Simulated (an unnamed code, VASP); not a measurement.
## One calculation of GaSb3, two programs

The input INCAR:

```
SYSTEM = GaSb3
PREC = Accurate
ENCUT = 500
EDIFF = 1E-7
ISMEAR = 0
SIGMA = 0.1
LREAL = .FALSE.
LASPH = .TRUE.
NELM = 120
ALGO = Normal
ISIF = 3
LWAVE = .FALSE.
LCHARG = .FALSE.
GGA = PE
IBRION = 2
NSW = 90
EDIFFG = -0.04
GGA_COMPAT = .FALSE.
NELMIN = 4
```

File KPOINTS:

```
Automatic mesh
0
G
  4 4 4
  0 0 0
```

POSCAR

```
GaSb3
1.0
    3.1437581100     -3.2138162800      0.0000000000
    3.1437581100      3.2138162800      0.0000000000
    0.0000000000      0.0000000000      6.6203402600
Ga Sb
1 3
Direct
    0.5000000000      0.5000000000      0.0000000000
    0.7301653000      0.2698347000      0.5000000000
    0.2698347000      0.7301653000      0.5000000000
    0.0000000000      0.0000000000      0.0000000000
```

Input for the unnamed code:

```yaml
crystal:
  lattice:
    - [3.14375811, -3.21381628, 0.0]
    - [3.14375811, 3.21381628, 0.0]
    - [0.0, 0.0, 6.62034026]
  atoms:
    - { symbol: Ga, position: [0.5, 0.5, 0.0] }
    - { symbol: Sb, position: [0.7301653, 0.2698347, 0.5] }
    - { symbol: Sb, position: [0.2698347, 0.7301653, 0.5] }
    - { symbol: Sb, position: [0.0, 0.0, 0.0] }
basis:
  ecutwfc: 420
kpoints:
  mp_grid: { grid: [4, 4, 4] }
hamiltonian:
  xc: pbe
scf:
  occupations: { method: gaussian, width: 0.1 }
  lower_state_search: "off"
output:
  forces: true
  stress: true
  eigenvalues: true
relax:
  adjacent_minimum: "off"
  f_tol: 0.04
  max_steps: 70
  cell: { stress_tol: 0.4 }
```

Alike in both runs: task relaxation of cell and atoms; functional PBE; k mesh 4 × 4 × 4; occupations gaussian, width 0.1 eV; no spin polarisation.

```csv
,VASP,unnamed code
version,VASP 6.6.1,unnamed code
potentials or method,"VASP PAW PBE potentials, release 64 (Ga_d, Sb_d_GW), cutoff 500 eV","scalar-relativistic, plane waves, PAW"
valence electrons in the cell,58,58
```

```csv
,VASP,unnamed code,unnamed code less VASP
"gap on the k mesh at the Fermi level, each at its own relaxed structure (eV)",none,none,-
relaxed volume (Å³/atom),26.85,26.86,+0.009
relaxed length of the cell vector where the two differ most in proportion (Å),5.583,5.633,+0.0500
```

A gap of «none» marks a metal or a gap that the smearing closes.

Neither program's run includes spin-orbit coupling. Noted on VASP's run: the volume moved by over 15 %.

Run times:

|  | unnamed code | VASP |
| --- | --- | --- |
| wall time | 60 s | not given |
| run on | 1 thread | 1 core |
| processor | Intel Xeon at 2.7 GHz | Intel Xeon 6975P-C (Granite Rapids) |
| launch command | `dft run input.yaml --threads 1 --pin off --max-ram 2560MiB --backend cpu --events-out ev --progress --plain --runs-dir out` | `mpirun -np 1 vasp_std > vasp.out` |

Each run was timed once on a shared host, so it is rough. The unnamed code's time covers its whole relaxation, of 7 steps. The unnamed code was a development build.
